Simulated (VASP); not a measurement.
# Sr3HfBi (Cm) in VASP: further runs

Sr3HfBi is run at these levels: PBE; tasks: single point, relaxation of cell and atoms.

All numbers are computed with VASP 6.6.1; they aren't measurements. Logs are shortened: lines on timing, memory, paths and dates and some standing lists are left out, and cuts for length are marked.

## Step 1: The cell of the first run

Symmetry: Cm, No. 8, monoclinic system. Conventional cell: a = 13.110 Å, b = 4.094 Å, c = 9.395 Å, α = 90.00°, β = 129.59°, γ = 90.00°. Sr (site symmetry m) has 3 Bi at 3.58 to 3.92 Å and 8 Sr at 3.61 to 4.33 Å and 2 Hf at 3.65 Å within 4.7 Å. Sr (site symmetry m) has 3 Bi at 3.62 to 4.56 Å and 3 Hf at 3.75 to 4.23 Å and 8 Sr at 3.95 to 4.15 Å within 4.8 Å. Within 4.7 Å of Sr (site symmetry m) lie 8 Sr at 3.61 to 4.33 Å and 2 Bi at 3.64 Å and 3 Hf at 3.69 to 3.89 Å. Within 3.9 Å of Hf (site symmetry m) lie 2 Bi at 2.96 Å and 7 Sr at 3.65 to 3.89 Å. Within 4.1 Å of Bi (site symmetry m) lie 2 Hf at 2.96 Å and 7 Sr at 3.58 to 3.92 Å and 2 Bi at 4.09 Å.

## Step 2: Single point, PBE

Input file INCAR:

```
SYSTEM = Sr3HfBi
PREC = Accurate ; ENCUT = 500
EDIFF = 1E-6 ; ISMEAR = 0
SIGMA = 0.1 ; LREAL = .False.
LASPH = .True. ; NELM = 120
ALGO = Normal ; ISIF = 2
LWAVE = .False. ; LCHARG = .False.
GGA = PE ; NBANDS = 36
GGA_COMPAT = .False.
```

Input file KPOINTS:

```
regular mesh
0
Gamma
  4 4 4
  0 0 0
```

Input file POSCAR:

```
Sr3HfBi
1.0
    0.0000000015      4.0940739401     -0.0000000015
   -7.2575799911      2.0470369727      0.2699712729
   -0.2699712729      2.0470369725      6.5496839880
Sr Hf Bi
3 1 1
Direct
    0.0588621697     -0.0682065402     -0.0495177992
    0.2098443551      0.1938669308      0.3864443589
    0.3556899031      0.4544844489      0.8341357449
    0.5434459022      0.6245948217      0.2885133738
    0.8321576698      0.7952603388      0.5404243216
```

Potentials or basis: VASP PAW PBE potentials, release 64 (Sr_sv, Hf_pv, Bi_d).

The run is started by

```sh
$ cat potpaw_PBE.64/Sr_sv/POTCAR potpaw_PBE.64/Hf_pv/POTCAR potpaw_PBE.64/Bi_d/POTCAR > POTCAR
$ mpirun -np 1 vasp_std > vasp.out
```

OUTCAR:

```text
SYSTEM = Sr3HfBi
   PREC = Accurate
   ENCUT = 500
   EDIFF = 1E-6
   ISMEAR = 0
   LREAL = .False.
   LASPH = .True.
   NELM = 120
   ISIF = 2
   GGA = PE

 ion  position               nearest neighbor table
   1  0.059  0.932  0.950-   5 3.58   5 3.58   3 3.61   4 3.65   4 3.65   5 3.92   2 4.02   2 4.10
                             2 4.10   3 4.33   3 4.33
   2  0.210  0.194  0.386-   5 3.62   5 3.62   4 3.75   4 3.75   3 3.95   1 4.02   1 4.10   1 4.10
                             3 4.15   3 4.15   4 4.23
   3  0.356  0.454  0.834-   1 3.61   5 3.64   5 3.64   4 3.69   4 3.89   4 3.89   2 3.95   2 4.15
                             2 4.15   1 4.33   1 4.33
   4  0.543  0.625  0.289-   5 2.96   5 2.96   1 3.65   1 3.65   3 3.69   2 3.75   2 3.75   3 3.89
                             3 3.89   2 4.23
   5  0.832  0.795  0.540-   4 2.96   4 2.96   1 3.58   1 3.58   2 3.62   2 3.62   3 3.64   3 3.64
                             1 3.92

  LATTYP: Found a base centered monoclinic cell.
 ALAT       =    13.1104911946
 B/A-ratio  =     0.3122746417
 C/A-ratio  =     0.7165831777
 COS(beta)  =    -0.6372284961

  Lattice vectors:

 A1 = (   0.2699712729,  -2.0470369725,  -6.5496839880)
 A2 = (   0.2699712744,   2.0470369676,  -6.5496839895)
 A3 = (   6.9876087182,  -0.0000000002,   6.2797127151)

Analysis of symmetry for initial positions (statically):
=====================================================================
 Subroutine PRICEL returns:
 Original cell was already a primitive cell.

 Routine SETGRP: Setting up the symmetry group for a
 base centered monoclinic supercell.

 Subroutine GETGRP returns: Found  2 space group operations
 (whereof  2 operations were pure point group operations)
 out of a pool of  4 trial point group operations.

The static configuration has the point symmetry C_1h.

Analysis of symmetry for dynamics (positions and initial velocities):
=====================================================================
 Subroutine PRICEL returns:
 Original cell was already a primitive cell.

 Routine SETGRP: Setting up the symmetry group for a
 base centered monoclinic supercell.

 Subroutine GETGRP returns: Found  2 space group operations
 (whereof  2 operations were pure point group operations)
 out of a pool of  4 trial point group operations.

The dynamic configuration has the point symmetry C_1h.

 Subroutine INISYM returns: Found  2 space group operations
 (whereof  2 operations are pure point group operations),
 and found     1 'primitive' translations

----------------------------------------------------------------------------------------

                                     Primitive cell

  volume of cell :     194.3128

  direct lattice vectors                    reciprocal lattice vectors
     0.000000001  4.094073940 -0.000000001     0.066155204  0.244255481 -0.073612711
    -7.257579991  2.047036973  0.269971273    -0.137998567  0.000000000 -0.005688160
    -0.269971273  2.047036972  6.549683988     0.005688160  0.000000000  0.152913582

  length of vectors
     4.094073940  7.545575669  6.867430757     0.263545219  0.138115747  0.153019341

  position of ions in fractional coordinates (direct lattice)
     0.058862170  0.931793460  0.950482201
     0.209844355  0.193866931  0.386444359
     0.355689903  0.454484449  0.834135745
     0.543445902  0.624594822  0.288513374
     0.832157670  0.795260339  0.540424322

  ion indices of the primitive-cell ions
   primitive index   ion index
                 1           1
                 2           2
                 3           3
                 4           4
                 5           5

----------------------------------------------------------------------------------------

 KPOINTS: regular mesh

Automatic generation of k-mesh.
 Grid dimensions read from file:
 generate k-points for:    4    4    4

 Generating k-lattice:

  Cartesian coordinates                     Fractional coordinates (reciprocal lattice)
     0.016538801  0.061063870 -0.018403178     0.250000000 -0.000000000  0.000000000
    -0.034499642  0.000000000 -0.001422040    -0.000000000  0.250000000  0.000000000
     0.001422040  0.000000000  0.038228396    -0.000000000  0.000000000  0.250000000

  Length of vectors
     0.065886305  0.034528937  0.038254835

  Shift w.r.t. Gamma in fractional coordinates (k-lattice)
     0.000000000  0.000000000  0.000000000

 Subroutine IBZKPT returns following result:
 ===========================================

 Found     24 irreducible k-points:

 Following reciprocal coordinates:
            Coordinates               Weight
  0.000000  0.000000  0.000000      1.000000
  0.250000 -0.000000 -0.000000      4.000000
  0.500000 -0.000000 -0.000000      2.000000
 -0.000000  0.250000 -0.000000      2.000000
  0.250000  0.250000 -0.000000      4.000000
  0.500000  0.250000  0.000000      4.000000
[... 16 lines left out ...]
  0.000000  0.250000  0.500000      2.000000
[... 33 lines left out ...]
   EFERMI =   0.00;   METHOD = LEGACY
   ISMEAR =     0;   SIGMA  =   0.10  broadening in eV -4-tet -1-fermi 0-gaus
   EFERMI_NEDOS =   21; number of points for ismear=-14 and -15
   IALGO  =     38    algorithm
   IMIX   =      4    mixing-type and parameters
     AMIX     =   0.40;   BMIX     =  1.00
     AMIX_MAG =   1.60;   BMIX_MAG =  1.00
  volume/ion in A,a.u.               =      38.86       262.26
  Fermi-wavevector in a.u.,A,eV,Ry     =   1.074885  2.031238 15.719862  1.155377
  Thomas-Fermi vector in A             =   2.210726
   LORBIT       =      0    0 simple, 1 ext, 2 COOP (PROOUT), +10 PAW based schemes
   GGA     = PE    functional components
   LHFCALC =     F    Hartree Fock is set to
   AEXX    =    0.0000 exact exchange contribution
   IVDW    =     0    specifies the selected vdW correction
   LEPSILON=     F    determine dielectric tensor
   LRPA    =     F    only Hartree local field effects (RPA)
 non-spin polarized calculation
 Gauss-broadening in eV      SIGMA  =   0.10
  energy-cutoff  :      500.00
  volume of cell :      194.31
 maximum number of plane-waves:      4962
 NGX is ok and might be reduce to    30

 number of electron      54.9999997 magnetization

 Free energy of the ion-electron system (eV)
  ---------------------------------------------------
  ext. energy  EPLUGINS =         0.00000000
  ---------------------------------------------------
  free energy    TOTEN  =       -18.61068301 eV

  energy without entropy =      -18.56895684  energy(sigma->0) =      -18.58981993

 E-fermi :   3.2294     XC(G=0):  -8.6407

 val. band max:        3.2286364216   @ k =   0.5000  -0.0000   0.2500
 cond. band min:       3.2481563919   @ k =   0.5000  -0.0000  -0.0000
 fundamental gap:      0.0195199703
 Fermi energy:         3.2294074286

 k-point     1 :       0.0000    0.0000    0.0000
  band No.  band energies     occupation
      1     -32.8578      2.00000
      2     -32.7759      2.00000
      3     -32.7528      2.00000
      4     -28.3815      2.00000
      5     -28.3241      2.00000
      6     -28.2976      2.00000
[... 28 lines left out ...]
     35       5.3927      0.00000
     36       5.5912      0.00000

 k-point     2 :       0.2500   -0.0000   -0.0000
  band No.  band energies     occupation
      1     -32.8531      2.00000
      2     -32.7712      2.00000
      3     -32.7495      2.00000
      4     -28.3804      2.00000
      5     -28.3231      2.00000
      6     -28.3106      2.00000
[... 28 lines left out ...]
     35       5.3312      0.00000
     36       5.7799      0.00000

 k-point     3 :       0.5000   -0.0000   -0.0000
  band No.  band energies     occupation
      1     -32.8485      2.00000
      2     -32.7662      2.00000
      3     -32.7464      2.00000
      4     -28.3794      2.00000
      5     -28.3235      2.00000
      6     -28.3221      2.00000
[... 28 lines left out ...]
     35       5.5069      0.00000
     36       5.5748      0.00000
[... 742 lines left out ...]
 k-point    23 :       0.0000    0.2500    0.5000
  band No.  band energies     occupation
      1     -32.8567      2.00000
      2     -32.7753      2.00000
      3     -32.7545      2.00000
      4     -28.3814      2.00000
      5     -28.3240      2.00000
      6     -28.2976      2.00000
[... 28 lines left out ...]
     35       5.3808      0.00000
     36       5.6422      0.00000

 k-point    24 :      -0.0000    0.5000    0.5000
  band No.  band energies     occupation
      1     -32.8567      2.00000
      2     -32.7731      2.00000
      3     -32.7567      2.00000
      4     -28.3813      2.00000
      5     -28.3240      2.00000
      6     -28.2976      2.00000
[... 28 lines left out ...]
     35       5.5079      0.00000
     36       5.5215      0.00000

------------------------ aborting loop because EDIFF is reached ----------------------------------------

  FORCE on cell =-STRESS in cart. coord.  units (eV):
  Direction    XX          YY          ZZ          XY          YZ          ZX
  --------------------------------------------------------------------------------------
  -------------------------------------------------------------------------------------
  Total        0.0012563      0.0300859     -0.0501036      0.0000000     -0.0000000      0.0109638
  in kB        0.0103588      0.2480686     -0.4131219      0.0000000     -0.0000000      0.0904007
  external PRESSURE =      -0.0515648 kB  Pullay stress =       0.0000000 kB

 VOLUME and BASIS-vectors are now :
 -----------------------------------------------------------------------------
  energy-cutoff  :      500.00
  volume of cell :      194.31
      direct lattice vectors                 reciprocal lattice vectors
     0.000000001  4.094073940 -0.000000001     0.066155204  0.244255481 -0.073612711
    -7.257579991  2.047036973  0.269971273    -0.137998567  0.000000000 -0.005688160
    -0.269971273  2.047036972  6.549683988     0.005688160  0.000000000  0.152913582

 POSITION                                       TOTAL-FORCE (eV/Angst)
 -----------------------------------------------------------------------------------
     -7.01917      4.09407      6.47692        -0.004584     -0.000000     -0.008424
     -1.51133      2.04704      2.58343         0.003045      0.000000      0.017847
     -3.52365      4.09407      5.58602         0.008391     -0.000000     -0.008060
     -4.61094      4.09407      2.05829        -0.009031      0.000000      0.025958
     -5.91756      6.14111      3.75431         0.002179     -0.000000     -0.027321
 -----------------------------------------------------------------------------------
    total drift:                               -0.000450     -0.000010      0.000330

  FREE ENERGIE OF THE ION-ELECTRON SYSTEM (eV)
  ---------------------------------------------------
  free  energy   TOTEN  =       -18.6106830078 eV

  energy  without entropy=      -18.5689568441  energy(sigma->0) =      -18.58981993
```

Wall time 6 min (1 thread of Oxide Virtual Turin-like, shared host); peak memory 0.34 GiB.

What came out:

- Free energy: -18.6107 eV
- Pressure: 0.0 GPa
- Largest force: 0.027 eV/Å
- Band gap on the k mesh: zero (an odd number of electrons rules out a gap without spin polarisation)

Forces on the atoms (eV/Å):
```
Sr  -0.005  0.000 -0.008
Sr   0.003  0.000  0.018
Sr   0.008  0.000 -0.008
Hf  -0.009  0.000  0.026
Bi   0.002  0.000 -0.027
```

Caveat: the k points lie up to 0.41 Å⁻¹ apart, too coarse for converged energies and pressures of a metal; spin-orbit coupling is left out, which moves the levels of the heavy elements.

## Step 3: Single point, PBE

This run uses another cell than the first one, of 44.06 Å³/atom.

Input file INCAR:

```
ALGO = Normal ; EDIFF = 1E-6
ENCUT = 500 ; GGA = PE
GGA_COMPAT = F ; ISIF = 2
ISMEAR = 0 ; LASPH = T
LCHARG = F ; LREAL = F
LWAVE = F ; NBANDS = 36
NELM = 120 ; PREC = Accurate
SIGMA = 0.1
```

Input file KPOINTS:

```
k-points
0
Gamma
  4 4 4
```

Input file POSCAR:

```
Sr3HfBi
1.0
    0.0000000000      4.4500075100      0.0000000000
   -7.0360796800      2.2250037600      0.0000000000
    0.0000000000      2.2250037600      7.0360796800
Sr Hf Bi
3 1 1
Direct
    0.0000000000      0.0000000000      0.0000000000
    0.2000000000      0.2000000000      0.4000000000
    0.4000000000      0.4000000000      0.8000000000
    0.6000000000      0.6000000000      0.2000000000
    0.8000000000      0.8000000000      0.6000000000
```

Potentials or basis: VASP PAW PBE potentials, release 64 (Sr_sv, Hf_pv, Bi_d).

The run is started by

```sh
$ cat potpaw_PBE.64/Sr_sv/POTCAR potpaw_PBE.64/Hf_pv/POTCAR potpaw_PBE.64/Bi_d/POTCAR > POTCAR
$ mpirun -np 1 vasp_std > vasp.out
```

It took 8 min on 1 thread of Oxide Virtual Turin-like, shared host; peak memory 0.37 GiB.

The run converged. Its results:

```
Free energy            : -16.9125 eV
Pressure               : -3.7 GPa
Largest force          : 1.059 eV/Å
Band gap on the k mesh : zero (an odd number of electrons rules out a gap without spin polarisation)
```

Forces on the atoms (eV/Å):
```
Sr   0.977  0.000 -0.152
Sr   0.056  0.000 -0.051
Sr  -1.052  0.000  0.115
Hf  -0.165  0.000  0.493
Bi   0.184  0.000 -0.405
```

Stress tensor (GPa, compression positive):
```
-4.44  0.00  0.18
 0.00 -3.39  0.00
 0.18  0.00 -3.14
```

Levels at points of the mesh, in eV from the Fermi level:
```tsv
k point	band 24	band 25	band 26	band 27	band 28	band 29	band 30	band 31
(0.00, 0.00, 0.00)	-2.09	-0.78	-0.25	-0.20	-0.09	0.36	0.63	0.84
(0.50, 0.00, 0.00)	-1.67	-1.47	-0.56	-0.38	-0.06	0.20	0.56	0.71
(0.50, 0.50, 0.00)	-1.58	-1.17	-0.97	-0.49	0.05	0.30	0.39	0.59
(0.00, 0.50, 0.00)	-1.89	-0.83	-0.55	-0.19	0.02	0.60	0.67	1.08
(0.00, 0.00, 0.50)	-1.62	-1.00	-0.70	-0.10	0.09	0.39	0.64	0.83
(0.00, 0.50, 0.50)	-2.14	-0.39	-0.26	-0.19	0.10	0.27	0.73	1.16
```

Caveat: the k points lie up to 0.39 Å⁻¹ apart, too coarse for converged energies and pressures of a metal; spin-orbit coupling is left out, which moves the levels of the heavy elements; forces of over 1 eV/Å act on the atoms, so gaps and moduli don't describe the material at rest.

## Step 4: Relaxation of cell and atoms, PBE

This run uses another cell than the first one, of 44.06 Å³/atom.

Input file INCAR:

```
  PREC = Accurate
  ENCUT = 500
  EDIFF = 1E-7
  ISMEAR = 0
  SIGMA = 0.1
  LREAL = False
  LASPH = True
  NELM = 120
  ALGO = Normal
  ISIF = 3
  LWAVE = False
  LCHARG = False
  GGA = PE
  IBRION = 2
  NSW = 90
  EDIFFG = -0.04
  GGA_COMPAT = False
  NELMIN = 4
```

Input file KPOINTS:

```
regular mesh
0
Gamma
  4 4 4
```

POSCAR is that of step 3.

The run is started by

```sh
$ cat potpaw_PBE.64/Sr_sv/POTCAR potpaw_PBE.64/Hf_pv/POTCAR potpaw_PBE.64/Bi_d/POTCAR > POTCAR
$ mpirun -np 1 vasp_std > vasp.out
```

It took 86 min on 1 thread of Oxide Virtual Turin-like, shared host; peak memory 0.4 GiB.

Results (log left out):

```
Free energy                           : -18.6129 eV
Relaxed volume                        : 38.83 Å³/atom
Relaxed cell                          : a = 4.093 Å, b = 7.554 Å, c = 6.856 Å, α = 81.11°, β = 72.63°, γ = 74.28°
Space group after relaxing (to 0.1 Å) : Cm (No. 8)
Energy gained by relaxing             : 340.1 meV/atom
Ionic steps                           : 21
Pressure after relaxing               : 0.0 GPa
Largest force after relaxing          : 0.035 eV/Å
Band gap on the k mesh                : zero (an odd number of electrons rules out a gap without spin polarisation)
```

Forces in eV/Å, atoms in the order of the input:
```
Sr   0.016  0.000  0.027
Sr  -0.005  0.000 -0.035
Sr   0.009  0.000  0.007
Hf  -0.027  0.000  0.022
Bi   0.008  0.000 -0.021
```

The path:
```csv
step,energy change (eV),largest force (eV/Å),pressure (GPa),volume (Å³)
1,0.0000,1.0587,-3.66,220.30
2,-0.6409,0.8939,-1.27,189.72
3,-0.7343,0.8645,0.61,176.34
4,-0.9106,1.0030,0.68,175.77
5,-1.1636,0.8423,1.38,173.62
6,-1.2966,0.6040,0.14,182.26
7,-1.3371,0.4327,-0.74,190.82
8,-1.4613,0.3750,-0.05,189.36
9,-1.4838,0.4440,0.52,188.34
10,-1.5591,0.3744,-0.10,192.91
11,-1.5847,0.5057,-0.73,198.00
12,-1.6334,0.4927,-0.02,193.94
13,-1.6365,0.4800,0.20,192.76
14,-1.6717,0.3105,0.02,193.98
15,-1.6895,0.1316,-0.17,195.64
16,-1.6930,0.1591,0.24,193.28
17,-1.6932,0.1391,0.17,193.70
18,-1.6972,0.0913,0.07,194.25
19,-1.6987,0.0632,-0.03,194.84
20,-1.7000,0.0427,-0.01,194.49
21,-1.7004,0.0351,0.01,194.16
```

Final structure:
```xyz
5
Lattice="0.0000 4.0932 0.0000 -7.2663 2.0466 0.2853 -0.2688 2.0466 6.5384" Properties=species:S:1:pos:R:3 pbc="T T T"
Sr   -7.0343    4.0932    6.4715
Sr   -1.5087    2.0466    2.6048
Sr   -3.5336    4.0932    5.5851
Hf   -4.6049    4.0932    2.0611
Bi   -5.9240    6.1399    3.7486
```

Levels at points of the mesh, in eV from the Fermi level:
```csv
k point,band 25,band 26,band 27,band 28,band 29,band 30
"(0.00, 0.00, 0.00)",-0.84,-0.65,-0.10,0.09,0.21,0.88
"(0.50, 0.00, 0.00)",-1.25,-0.82,-0.20,0.02,0.11,0.64
"(0.50, 0.50, 0.00)",-1.25,-0.85,-0.51,-0.03,0.36,0.72
"(0.00, 0.50, 0.00)",-1.11,-0.86,-0.12,0.05,0.52,0.91
"(0.00, 0.00, 0.50)",-1.12,-0.78,-0.70,-0.02,0.58,0.79
"(0.00, 0.50, 0.50)",-0.81,-0.72,-0.54,0.05,0.50,0.84
```

Caveat: the k points lie up to 0.41 Å⁻¹ apart in the final cell, too coarse for converged energies and pressures of a metal; spin-orbit coupling is left out, which moves the levels of the heavy elements.

## Step 5: Summary

```tsv
task	cell	gap on the mesh (eV)	pressure (GPa)	largest force (eV/Å)
single point	a = 4.094, b = 7.546, c = 6.867 Å, angles 81.2, 72.7, 74.3°, 5 atoms, atomic positions A	none	0.0	0.03
single point	a = 4.450, b = 7.380, c = 7.380 Å, angles 84.8, 72.5, 72.5°, 5 atoms, atomic positions B	none	-3.7	1.06
relaxation of cell and atoms	relaxed from a = 4.450, b = 7.380, c = 7.380 Å, angles 84.8, 72.5, 72.5°, 5 atoms, atomic positions B	none	0.0	0.04
```

Alike in all rows: level PBE; potentials or basis VASP PAW PBE potentials, release 64 (Sr_sv, Hf_pv, Bi_d); no spin polarisation; k mesh 4 × 4 × 4; cutoff (eV) 500; smearing gaussian 0.1 eV.

Caveats: all runs use coarse meshes; spin-orbit coupling is left out, which moves the levels of the heavy elements; forces of over 1 eV/Å act on the atoms, so gaps and moduli don't describe the material at rest (at least some runs).

Total energies depend on the potentials used, so only differences within one code and one set of settings carry meaning.
